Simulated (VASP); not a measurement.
# Ta (P3_121) in VASP: single point with PBEsol

Aim: the single point of Ta with PBEsol.

Everything below comes from runs of VASP 6.6.1. Logs are shortened: lines on timing, memory, paths and dates and some standing lists are left out, and cuts for length are marked.

## 1. The cell of the first run

The structure is trigonal, space group P3_121 (No. 152). Conventional cell: a = 3.862 Å, b = 3.862 Å, c = 4.381 Å, α = 90.00°, β = 90.00°, γ = 120.00°. Ta (site symmetry 2) has 2 Ta at 2.10 Å within 2.8 Å.

## 2. Single point, PBEsol

Input file INCAR:

```
SYSTEM = Ta
PREC     = Accurate       ! precision mode
ENCUT    = 500            ! plane-wave cutoff, eV
EDIFF    = 1E-6           ! SCF threshold, eV
ISMEAR   = 0              ! smearing method
SIGMA    = 0.1            ! smearing width, eV
LREAL    = .False.        ! projectors in reciprocal space
LASPH    = .True.         ! aspherical terms in the spheres
NELM     = 120            ! most SCF steps
ALGO     = Normal         ! electronic algorithm
ISIF     = 2              ! what is computed and relaxed
LWAVE    = .False.        ! write WAVECAR
LCHARG   = .True.         ! write CHGCAR
GGA      = PS             ! functional
LELF     = .True.         ! ELF
LVHAR    = .True.       
NBANDS   = 24             ! bands
GGA_COMPAT= .False.
```

Input file KPOINTS:

```
Automatic mesh
0
Gamma
  6 6 4
  0 0 0
```

Input file POSCAR:

```
Ta
1.0
    3.8615843961      0.0000000000      0.0000000000
   -1.9307921981      3.3442301859      0.0000000000
    0.0000000000      0.0000000000      4.3810967634
Ta
3
Direct
    0.2254000000      0.0000000000      0.3333333333
    0.0000000000      0.2254000000      0.6666666667
    0.7746000000      0.7746000000      0.0000000000
```

Potentials or basis: VASP PAW PBE potentials, release 64 (Ta_pv).

Run with:

```console
$ cat potpaw_PBE.64/Ta_pv/POTCAR > POTCAR
$ mpirun -np 1 vasp_std > vasp.out
```

OUTCAR:

```text
SYSTEM = Ta
   PREC = Accurate
   ENCUT = 500
   EDIFF = 1E-6
   ISMEAR = 0
   LREAL = .False.
   LASPH = .True.
   NELM = 120
   ISIF = 2
   GGA = PS

 ion  position               nearest neighbor table
   1  0.225  0.000  0.333-   3 2.10   2 2.10   3 3.04   3 3.04   2 3.04   2 3.04   2 3.29   3 3.29

   2  0.000  0.225  0.667-   3 2.10   1 2.10   3 3.04   3 3.04   1 3.04   1 3.04   1 3.29   3 3.29

   3  0.775  0.775  0.000-   1 2.10   2 2.10   2 3.04   1 3.04   1 3.04   2 3.04   1 3.29   2 3.29

  LATTYP: Found a hexagonal cell.
 ALAT       =     3.8615843961
 C/A-ratio  =     1.1345334749

  Lattice vectors:

 A1 = (   3.8615843961,   0.0000000000,   0.0000000000)
 A2 = (  -1.9307921981,   3.3442301859,   0.0000000000)
 A3 = (   0.0000000000,   0.0000000000,   4.3810967634)

Analysis of symmetry for initial positions (statically):
=====================================================================
 Subroutine PRICEL returns:
 Original cell was already a primitive cell.

 Routine SETGRP: Setting up the symmetry group for a
 hexagonal supercell.

 Subroutine GETGRP returns: Found  6 space group operations
 (whereof  2 operations were pure point group operations)
 out of a pool of 24 trial point group operations.

The static configuration has the point symmetry C_2 .
 The point group associated with its full space group is D_3 .

Analysis of symmetry for dynamics (positions and initial velocities):
=====================================================================
 Subroutine PRICEL returns:
 Original cell was already a primitive cell.

 Routine SETGRP: Setting up the symmetry group for a
 hexagonal supercell.

 Subroutine GETGRP returns: Found  6 space group operations
 (whereof  2 operations were pure point group operations)
 out of a pool of 24 trial point group operations.

The dynamic configuration has the point symmetry C_2 .
 The point group associated with its full space group is D_3 .

 Subroutine INISYM returns: Found  6 space group operations
 (whereof  2 operations are pure point group operations),
 and found     1 'primitive' translations

----------------------------------------------------------------------------------------

                                     Primitive cell

  volume of cell :      56.5776

  direct lattice vectors                    reciprocal lattice vectors
     3.861584396  0.000000000  0.000000000     0.258961063  0.149511239  0.000000000
    -1.930792198  3.344230186  0.000000000     0.000000000  0.299022479  0.000000000
     0.000000000  0.000000000  4.381096763     0.000000000  0.000000000  0.228253347

  length of vectors
     3.861584396  3.861584396  4.381096763     0.299022479  0.299022479  0.228253347

  position of ions in fractional coordinates (direct lattice)
     0.225400000  0.000000000  0.333333333
     0.000000000  0.225400000  0.666666667
     0.774600000  0.774600000  0.000000000

  ion indices of the primitive-cell ions
   primitive index   ion index
                 1           1
                 2           2
                 3           3

----------------------------------------------------------------------------------------

 KPOINTS: Automatic mesh

Automatic generation of k-mesh.
 Grid dimensions read from file:
 generate k-points for:    6    6    4

 Generating k-lattice:

  Cartesian coordinates                     Fractional coordinates (reciprocal lattice)
     0.043160177  0.024918540  0.000000000     0.166666667  0.000000000  0.000000000
     0.000000000  0.049837080  0.000000000     0.000000000  0.166666667  0.000000000
     0.000000000  0.000000000  0.057063337     0.000000000  0.000000000  0.250000000

  Length of vectors
     0.049837080  0.049837080  0.057063337

  Shift w.r.t. Gamma in fractional coordinates (k-lattice)
     0.000000000  0.000000000  0.000000000

 Subroutine IBZKPT returns following result:
 ===========================================

 Found     24 irreducible k-points:

 Following reciprocal coordinates:
            Coordinates               Weight
  0.000000  0.000000  0.000000      1.000000
  0.166667 -0.000000  0.000000      6.000000
  0.333333 -0.000000  0.000000      6.000000
  0.500000  0.000000  0.000000      3.000000
  0.166667  0.166667  0.000000      6.000000
  0.333333  0.166667  0.000000     12.000000
[... 16 lines left out ...]
  0.333333  0.166667  0.500000     12.000000
  0.333333  0.333333  0.500000      2.000000
   k-points           NKPTS =     24   k-points in BZ     NKDIM =     24   number of bands    NBANDS=     24
   number of dos      NEDOS =    301   number of ions     NIONS =      3
   total plane-waves  NPLWV =  25088
   dimension x,y,z NGX =    28 NGY =   28 NGZ =   32
   dimension x,y,z NGXF=    56 NGYF=   56 NGZF=   64
   ions per type =               3
   NGX,Y,Z   is equivalent  to a cutoff of  12.05, 12.05, 12.14 a.u.
   NGXF,Y,Z  is equivalent  to a cutoff of  24.11, 24.11, 24.29 a.u.
 SYSTEM =  Ta
   PREC   = accura    normal or accurate (medium, high low for compatibility)
   ISTART =      0    job   : 0-new  1-cont  2-samecut
   ICHARG =      2    charge: 1-file 2-atom 10-const
   ISPIN  =      1    spin polarized calculation?
   LNONCOLLINEAR =      F non collinear calculations
   LSORBIT =      F    spin-orbit coupling
   LASPH  =      T    aspherical Exc in radial PAW
   ENCUT  =  500.0 eV  36.75 Ry    6.06 a.u.   7.04  7.04  7.99*2*pi/ulx,y,z
   NELM   =    120;   NELMIN=  2; NELMDL= -5     # of ELM steps
   EDIFF  = 0.1E-05   stopping-criterion for ELM
   LREAL  =      F    real-space projection
   EDIFFG = 0.1E-04   stopping-criterion for IOM
   NSW    =      0    number of steps for IOM
   IBRION =     -1    ionic relax: 0-MD 1-quasi-New 2-CG
   NFREE  =      0    steps in history (QN), initial steepest desc. (CG)
   ISIF   =      2    stress and relaxation
   ISYM   =      2    0-nonsym 1-usesym 2-fastsym
   POTIM  = 0.5000    time-step for ionic-motion
   TEBEG  =    0.0;   TEEND  =   0.0 temperature during run
   PSTRESS=    0.0 pullay stress
   NELECT =      33.0000    total number of electrons
   NUPDOWN=      -1.0000    fix difference up-down
   EMIN   =  10.00;   EMAX   =-10.00  energy-range for DOS
   EFERMI =   0.00;   METHOD = LEGACY
   ISMEAR =     0;   SIGMA  =   0.10  broadening in eV -4-tet -1-fermi 0-gaus
   EFERMI_NEDOS =   21; number of points for ismear=-14 and -15
   IALGO  =     38    algorithm
   IMIX   =      4    mixing-type and parameters
     AMIX     =   0.40;   BMIX     =  1.00
     AMIX_MAG =   1.60;   BMIX_MAG =  1.00
  volume/ion in A,a.u.               =      18.86       127.27
  Fermi-wavevector in a.u.,A,eV,Ry     =   1.367827  2.584819 25.455844  1.870952
  Thomas-Fermi vector in A             =   2.493845
   LORBIT       =      0    0 simple, 1 ext, 2 COOP (PROOUT), +10 PAW based schemes
   GGA     = PS    functional components
   LHFCALC =     F    Hartree Fock is set to
   AEXX    =    0.0000 exact exchange contribution
   IVDW    =     0    specifies the selected vdW correction
   LEPSILON=     F    determine dielectric tensor
   LRPA    =     F    only Hartree local field effects (RPA)
 non-spin polarized calculation
 Gauss-broadening in eV      SIGMA  =   0.10
  energy-cutoff  :      500.00
  volume of cell :       56.58
 maximum number of plane-waves:      1448
   NGX = 15   NGY = 15   NGZ = 15

 number of electron      33.0000001 magnetization

 Free energy of the ion-electron system (eV)
  ---------------------------------------------------
  ext. energy  EPLUGINS =         0.00000000
  ---------------------------------------------------
  free energy    TOTEN  =       -27.51407398 eV

  energy without entropy =      -27.49838563  energy(sigma->0) =      -27.50622980

 E-fermi :   5.1613     XC(G=0): -12.1661

 val. band max:        5.1567059391   @ k =   0.1667   0.1667   0.0000
 cond. band min:       5.1635522843   @ k =   0.3333  -0.0000   0.2500
 fundamental gap:      0.0068463452
 Fermi energy:         5.1613077467

 k-point     1 :       0.0000    0.0000    0.0000
  band No.  band energies     occupation
      1     -31.4330      2.00000
      2     -31.4330      2.00000
      3     -30.5295      2.00000
      4     -28.9169      2.00000
      5     -28.9169      2.00000
      6     -28.6055      2.00000
[... 16 lines left out ...]
     23      10.8229      0.00000
     24      12.3967      0.00000

 k-point     2 :       0.1667   -0.0000    0.0000
  band No.  band energies     occupation
      1     -31.4513      2.00000
      2     -31.4474      2.00000
      3     -30.5214      2.00000
      4     -28.9494      2.00000
      5     -28.9303      2.00000
      6     -28.6225      2.00000
[... 16 lines left out ...]
     23      10.5253      0.00000
     24      12.1786      0.00000

 k-point     3 :       0.3333   -0.0000    0.0000
  band No.  band energies     occupation
      1     -31.4840      2.00000
      2     -31.4753      2.00000
      3     -30.4971      2.00000
      4     -29.0443      2.00000
      5     -28.9537      2.00000
      6     -28.6585      2.00000
[... 16 lines left out ...]
     23      10.0038      0.00000
     24      11.1407      0.00000

 k-point     4 :       0.5000    0.0000    0.0000
  band No.  band energies     occupation
      1     -31.4985      2.00000
      2     -31.4890      2.00000
      3     -30.4802      2.00000
      4     -29.1057      2.00000
      5     -28.9644      2.00000
      6     -28.6766      2.00000
[... 16 lines left out ...]
     23       9.2405      0.00000
     24      10.4746      0.00000

 k-point     5 :       0.1667    0.1667    0.0000
  band No.  band energies     occupation
      1     -31.4761      2.00000
      2     -31.4682      2.00000
      3     -30.5036      2.00000
      4     -29.0030      2.00000
      5     -28.9648      2.00000
      6     -28.6512      2.00000
[... 451 lines left out ...]
 k-point    22 :       0.1667    0.1667    0.5000
  band No.  band energies     occupation
      1     -31.7964      2.00000
      2     -30.9376      2.00000
      3     -30.9272      2.00000
      4     -28.7867      2.00000
      5     -28.6626      2.00000
      6     -28.6617      2.00000
[... 16 lines left out ...]
     23       9.4210      0.00000
     24      11.2790      0.00000

 k-point    23 :       0.3333    0.1667    0.5000
  band No.  band energies     occupation
      1     -31.8212      2.00000
      2     -30.9819      2.00000
      3     -30.9635      2.00000
      4     -28.7769      2.00000
      5     -28.6569      2.00000
      6     -28.6199      2.00000
[... 16 lines left out ...]
     23       9.0866      0.00000
     24      10.6356      0.00000

 k-point    24 :       0.3333    0.3333    0.5000
  band No.  band energies     occupation
      1     -31.8289      2.00000
      2     -30.9894      2.00000
      3     -30.9894      2.00000
      4     -28.7700      2.00000
      5     -28.6195      2.00000
      6     -28.6195      2.00000
[... 16 lines left out ...]
     23       9.1643      0.00000
     24      10.8406      0.00000

------------------------ aborting loop because EDIFF is reached ----------------------------------------

  FORCE on cell =-STRESS in cart. coord.  units (eV):
  Direction    XX          YY          ZZ          XY          YZ          ZX
  --------------------------------------------------------------------------------------
  -------------------------------------------------------------------------------------
  Total       12.2687301     12.2687301     24.2415864     -0.0000000     -0.0000000      0.0000000
  in kB      347.4286714    347.4286714    686.4787211     -0.0000000     -0.0000000      0.0000000
  external PRESSURE =     460.4453546 kB  Pullay stress =       0.0000000 kB

 VOLUME and BASIS-vectors are now :
 -----------------------------------------------------------------------------
  energy-cutoff  :      500.00
  volume of cell :       56.58
      direct lattice vectors                 reciprocal lattice vectors
     3.861584396  0.000000000  0.000000000     0.258961063  0.149511239  0.000000000
    -1.930792198  3.344230186  0.000000000     0.000000000  0.299022479  0.000000000
     0.000000000  0.000000000  4.381096763     0.000000000  0.000000000  0.228253347

 POSITION                                       TOTAL-FORCE (eV/Angst)
 -----------------------------------------------------------------------------------
      0.87040      0.00000      1.46037        11.873847     -0.000000     -0.000000
     -0.43520      0.75379      2.92073        -5.936923     10.283053      0.000000
      1.49559      2.59044      0.00000        -5.936923    -10.283053      0.000000
 -----------------------------------------------------------------------------------
    total drift:                               -0.000004     -0.000007      0.000000

  FREE ENERGIE OF THE ION-ELECTRON SYSTEM (eV)
  ---------------------------------------------------
  free  energy   TOTEN  =       -27.5140739787 eV

  energy  without entropy=      -27.4983856307  energy(sigma->0) =      -27.50622980
```

Run time: 19 s. Hardware: 1 thread of Intel Xeon 8481C, shared host; peak memory 0.17 GiB.

What came out:

```yaml
Free_energy: -27.5141 eV
Pressure: 46.0 GPa
Largest_force: 11.874 eV/Å
Band_gap_on_the_k_mesh: zero (an odd number of electrons rules out a gap without spin polarisation)
```

Forces on the atoms (eV/Å):
```
Ta   11.874   0.000   0.000
Ta   -5.937  10.283   0.000
Ta   -5.937 -10.283   0.000
```

Stress tensor (GPa, compression positive):
```
34.74  0.00  0.00
 0.00 34.74  0.00
 0.00  0.00 68.65
```

Levels at points of the mesh, in eV from the Fermi level:
```csv
k point,band 13,band 14,band 15,band 16,band 17,band 18,band 19,band 20,band 21,band 22
"(0.00, 0.00, 0.00)",-3.24,-2.81,-2.81,-0.80,0.53,0.53,2.77,2.77,2.94,5.66
"(0.50, 0.00, 0.00)",-2.13,-2.04,-1.48,-0.92,-0.13,0.48,1.27,2.83,2.91,3.78
"(0.00, 0.00, 0.50)",-3.21,-3.21,-1.95,-1.20,-1.20,-0.61,1.33,3.01,3.01,5.08
"(0.50, 0.00, 0.50)",-2.55,-2.01,-1.61,-0.29,0.21,1.09,1.29,1.43,1.91,3.42
```

Caveat: atoms lie so close that the PAW spheres overlap strongly, which falsifies energies and pressures; the stress differs along the axes, from 35 to 69 GPa; the PAW data sets were made with another functional, which shifts forces and pressure a little; spin-orbit coupling is left out, which moves the levels of the heavy elements.
